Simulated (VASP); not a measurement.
# SnCl2O in VASP: notebook

Runs on SnCl2O. Level: PBE+D3(BJ). Tasks: single point.

Everything below comes from runs of VASP 6.6.1. Logs are shortened: lines on timing, memory, paths and dates and some standing lists are left out, and cuts for length are marked.

## Step 1: The cell of the first run

The cell holds a sheet with vacuum, 8 atoms: a = 3.658 Å, b = 3.867 Å, c = 42.192 Å, α = 90.00°, β = 90.00°, γ = 90.00°.

## Step 2: Single point, PBE+D3(BJ)

Contents of INCAR:

```
SYSTEM = SnCl2O
ALGO = Normal ; DIPOL = 0.5 0.5 0.284
EDIFF = 1E-7 ; ENCUT = 520
GGA = PE ; IDIPOL = 3
ISIF = 2 ; ISMEAR = 0
IVDW = 12 ; LASPH = .True.
LCHARG = .False. ; LDIPOL = .True.
LREAL = .False. ; LWAVE = .False.
NBANDS = 44 ; NELM = 100
PREC = Accurate ; SIGMA = 0.1
```

Contents of KPOINTS:

```
k-points
0
Gamma
  6 4 1
  0 0 0
```

Contents of POSCAR:

```
SnCl2O
1.0
    3.6580686097      0.0000000000      0.0000000000
    0.0000000000      3.8665628920      0.0000000000
    0.0000000000      0.0000000000     42.1921379200
Sn Cl O
2 4 2
Direct
    0.0000000000      0.0211506155      0.2014031925
    0.0000000000      0.0211506155      0.3674231619
    0.5000000000      0.0211421499      0.2435278491
    0.5000000000      0.0211974378      0.1591415577
    0.5000000000      0.0211974378      0.4096847968
    0.5000000000      0.0211421499      0.3252985054
    0.0000000000      0.5211950568      0.2018705042
    0.0000000000      0.5211950568      0.3669558503
```

Potentials or basis: VASP PAW PBE potentials, release 64 (Sn_d, Cl, O).

On the command line:

```console
cat potpaw_PBE.64/Sn_d/POTCAR potpaw_PBE.64/Cl/POTCAR potpaw_PBE.64/O/POTCAR > POTCAR
mpirun -np 1 vasp_std > vasp.out
```

OUTCAR:

```text
SYSTEM = SnCl2O
   EDIFF = 1E-7
   ENCUT = 520
   GGA = PE
   ISIF = 2
   ISMEAR = 0
   IVDW = 12
   LASPH = .True.
   LREAL = .False.
   NELM = 100
   PREC = Accurate
 IVDW          = 12

 ion  position               nearest neighbor table
   1  0.000  0.021  0.201-   7 1.93   7 1.93   3 2.55   3 2.55   4 2.55   4 2.55
   2  0.000  0.021  0.367-   8 1.93   8 1.93   6 2.55   6 2.55   5 2.55   5 2.55
   3  0.500  0.021  0.244-   1 2.55   1 2.55
   4  0.500  0.021  0.159-   1 2.55   1 2.55
   5  0.500  0.021  0.410-   2 2.55   2 2.55
   6  0.500  0.021  0.325-   2 2.55   2 2.55
   7  0.000  0.521  0.202-   1 1.93   1 1.93
   8  0.000  0.521  0.367-   2 1.93   2 1.93

  LATTYP: Found a simple orthorhombic cell.
 ALAT       =     3.6580686097
 B/A-ratio  =     1.0569957277
 C/A-ratio  =    11.5339930498

  Lattice vectors:

 A1 = (   3.6580686097,   0.0000000000,   0.0000000000)
 A2 = (   0.0000000000,   3.8665628920,   0.0000000000)
 A3 = (   0.0000000000,   0.0000000000,  42.1921379200)

Analysis of symmetry for initial positions (statically):
=====================================================================
 Subroutine PRICEL returns:
 Original cell was already a primitive cell.

 Routine SETGRP: Setting up the symmetry group for a
 simple orthorhombic supercell.

 Subroutine GETGRP returns: Found  4 space group operations
 (whereof  2 operations were pure point group operations)
 out of a pool of  8 trial point group operations.

The static configuration has the point symmetry C_1h.
 The point group associated with its full space group is C_2v.

Analysis of symmetry for dynamics (positions and initial velocities):
=====================================================================
 Subroutine PRICEL returns:
 Original cell was already a primitive cell.

 Routine SETGRP: Setting up the symmetry group for a
 simple orthorhombic supercell.

 Subroutine GETGRP returns: Found  4 space group operations
 (whereof  2 operations were pure point group operations)
 out of a pool of  8 trial point group operations.

The dynamic configuration has the point symmetry C_1h.
 The point group associated with its full space group is C_2v.

 Subroutine INISYM returns: Found  4 space group operations
 (whereof  2 operations are pure point group operations),
 and found     1 'primitive' translations

----------------------------------------------------------------------------------------

                                     Primitive cell

[... 103 lines left out ...]
   EFERMI =   0.00;   METHOD = LEGACY
   ISMEAR =     0;   SIGMA  =   0.10  broadening in eV -4-tet -1-fermi 0-gaus
   EFERMI_NEDOS =   21; number of points for ismear=-14 and -15
   IALGO  =     38    algorithm
   IMIX   =      4    mixing-type and parameters
     AMIX     =   0.40;   BMIX     =  1.00
     AMIX_MAG =   1.60;   BMIX_MAG =  1.00
  volume/ion in A,a.u.               =      74.60       503.40
  Fermi-wavevector in a.u.,A,eV,Ry     =   0.793673  1.499825  8.570540  0.629917
  Thomas-Fermi vector in A             =   1.899655
   LORBIT       =      0    0 simple, 1 ext, 2 COOP (PROOUT), +10 PAW based schemes
   GGA     = PE    functional components
   LHFCALC =     F    Hartree Fock is set to
   AEXX    =    0.0000 exact exchange contribution
   IVDW    =    12    specifies the selected vdW correction
   LEPSILON=     F    determine dielectric tensor
   LRPA    =     F    only Hartree local field effects (RPA)
 non-spin polarized calculation
 Gauss-broadening in eV      SIGMA  =   0.10
  energy-cutoff  :      520.00
  volume of cell :      596.77
 maximum number of plane-waves:     16146
 NGX is ok and might be reduce to    28
   NGX = 13   NGY = 15   NGZ =157

 dipolmoment           0.000000      0.000000     -0.000001 electrons x Angstroem

 number of electron      67.9999988 magnetization

 dipolmoment           0.000000      0.000000      0.000000 electrons x Angstroem

 Free energy of the ion-electron system (eV)
  ---------------------------------------------------
  ext. energy  EPLUGINS =         0.00000000
  ---------------------------------------------------
  free energy    TOTEN  =       -32.74209482 eV

  energy without entropy =      -32.74209482  energy(sigma->0) =      -32.74209482

 E-fermi :  -3.9418     XC(G=0):  -2.8638

 val. band max:       -4.4218891686   @ k =   0.0000   0.5000   0.0000
 cond. band min:      -2.7633042180   @ k =   0.0000   0.0000   0.0000
 fundamental gap:      1.6585849506
 Fermi energy:        -3.9417625662

 k-point     1 :       0.0000    0.0000    0.0000
  band No.  band energies     occupation
      1     -25.8400      2.00000
      2     -25.8399      2.00000
      3     -25.1886      2.00000
      4     -25.1886      2.00000
      5     -25.1743      2.00000
      6     -25.1743      2.00000
[... 553 lines left out ...]
     43       4.3329      0.00000
     44       4.9167      0.00000

------------------------ aborting loop because EDIFF is reached ----------------------------------------

 vacuum level on the upper side and lower side of the slab       (xc-potential included)        -0.012        -0.012

 Edisp (eV)   -1.27044

 E8    (eV) :    -0.5040

  FORCE on cell =-STRESS in cart. coord.  units (eV):
  Direction    XX          YY          ZZ          XY          YZ          ZX
  --------------------------------------------------------------------------------------
  -------------------------------------------------------------------------------------
  Total       1.12614     0.37935     0.51940     0.00000     0.00000     0.00000
  in kB       3.02339     1.01845     1.39445     0.00000     0.00000     0.00000
  external pressure =        1.81 kB  Pullay stress =        0.00 kB

 VOLUME and BASIS-vectors are now :
 -----------------------------------------------------------------------------
  energy-cutoff  :      520.00
  volume of cell :      596.77
      direct lattice vectors                 reciprocal lattice vectors
     3.658068610  0.000000000  0.000000000     0.273368301  0.000000000  0.000000000
     0.000000000  3.866562892  0.000000000     0.000000000  0.258627631  0.000000000
     0.000000000  0.000000000 42.192137920     0.000000000  0.000000000  0.023701098

 POSITION                                       TOTAL-FORCE (eV/Angst)
 -----------------------------------------------------------------------------------
      0.00000      0.08178      8.49763         0.000000      0.006509      0.001785
      0.00000      0.08178     15.50237         0.000000      0.006509     -0.001785
      1.82903      0.08175     10.27496         0.000000      0.000156      0.045244
      1.82903      0.08196      6.71452         0.000000     -0.000255     -0.069752
      1.82903      0.08196     17.28548         0.000000     -0.000255      0.069752
      1.82903      0.08175     13.72504         0.000000      0.000156     -0.045244
      0.00000      2.01523      8.51735         0.000000     -0.006410     -0.008981
      0.00000      2.01523     15.48265         0.000000     -0.006410      0.008981
 -----------------------------------------------------------------------------------
    total drift:                               -0.000000      0.001585     -0.000035

  FREE ENERGIE OF THE ION-ELECTRON SYSTEM (eV)
  ---------------------------------------------------
  free  energy   TOTEN  =       -34.0125350442 eV

  energy  without entropy=      -34.0125350442  energy(sigma->0) =      -34.01253504

 vacuum level on the upper side and lower side of the slab         2.603         2.603
```

It took 6.7 min on 1 thread of Intel Xeon 6975P-C (Granite Rapids), shared host; peak memory 0.68 GiB.

Results:

```yaml
Free_energy: -34.0125 eV
Largest_force: 0.070 eV/Å
Band_gap_on_the_k_mesh: 1.66 eV (least direct gap 2.04 eV)
Dispersion_energy_per_atom: -0.159 eV
```

Forces on the atoms (eV/Å):
```
Sn   0.000  0.007  0.002
Sn   0.000  0.007 -0.002
Cl   0.000  0.000  0.045
Cl   0.000  0.000 -0.070
Cl   0.000  0.000  0.070
Cl   0.000  0.000 -0.045
O    0.000 -0.006 -0.009
O    0.000 -0.006  0.009
```

Caveat: spin-orbit coupling is left out, which moves the levels of the heavy elements.

## Step 3: Single point, PBE+D3(BJ)

This run uses another cell than the first one.

Contents of INCAR:

```
PREC = Accurate
ENCUT = 520
EDIFF = 1E-7
ISMEAR = 0
SIGMA = 0.1
LREAL = F
LASPH = T
NELM = 60
ALGO = Normal
ISIF = 2
LWAVE = F
LCHARG = F
LDIPOL = T
IDIPOL = 3
DIPOL = 0.5 0.5 0.267
GGA = PE
IVDW = 12
NBANDS = 44
```

Contents of KPOINTS:

```
regular mesh
0
Gamma
  6 4 1
```

Contents of POSCAR:

```
SnCl2O
1.0
    3.6964063237      0.0000000000      0.0000000000
    0.0000000000      3.8665627473      0.0000000000
    0.0000000000      0.0000000000     44.9419097981
Sn Cl O
2 4 2
Direct
    0.0000000000      0.0211800616      0.1878620888
    0.0000000000      0.0211800616      0.3461606109
    0.5000000000      0.0211463934      0.2274327979
    0.5000000000      0.0211690522      0.1482396148
    0.5000000000      0.0211690522      0.3857830849
    0.5000000000      0.0211463934      0.3065899018
    0.0000000000      0.5211897528      0.1882506247
    0.0000000000      0.5211897528      0.3457720750
```

Potentials or basis: VASP PAW PBE potentials, release 64 (Sn_d, Cl, O).

On the command line:

```console
cat potpaw_PBE.64/Sn_d/POTCAR potpaw_PBE.64/Cl/POTCAR potpaw_PBE.64/O/POTCAR > POTCAR
mpirun -np 1 vasp_std > vasp.out
```

It took 7.5 min on 1 thread of Intel Xeon 6975P-C (Granite Rapids), shared host; peak memory 0.74 GiB.

The run converged. Its results:

| Item | Value |
| --- | --- |
| Free energy | -34.0198 eV |
| Largest force | 0.027 eV/Å |
| Band gap on the k mesh | 1.61 eV (least direct gap 1.99 eV) |
| Dispersion energy per atom | -0.156 eV |

Forces in eV/Å, atoms in the order of the input:
```
Sn   0.000  0.002  0.025
Sn   0.000  0.002 -0.025
Cl   0.000  0.000 -0.027
Cl   0.000  0.000  0.009
Cl   0.000  0.000 -0.009
Cl   0.000  0.000  0.027
O    0.000 -0.002 -0.009
O    0.000 -0.002  0.009
```

Levels at points of the mesh, in eV from the valence-band top:
```tsv
k point	band 31	band 32	band 33	band 34	band 35	band 36	band 37	band 38
(0.00, 0.00, 0.00)	-0.89	-0.80	-0.39	-0.38	1.61	1.88	5.58	5.76
(0.50, 0.00, 0.00)	-0.70	-0.61	-0.46	-0.45	1.74	1.88	6.65	7.11
(0.00, 0.50, 0.00)	-0.40	-0.40	-0.03	0.00	4.86	4.88	4.94	5.18
(0.50, 0.50, 0.00)	-0.71	-0.71	-0.18	-0.14	5.18	5.28	6.02	6.41
```

Caveat: spin-orbit coupling is left out, which moves the levels of the heavy elements.
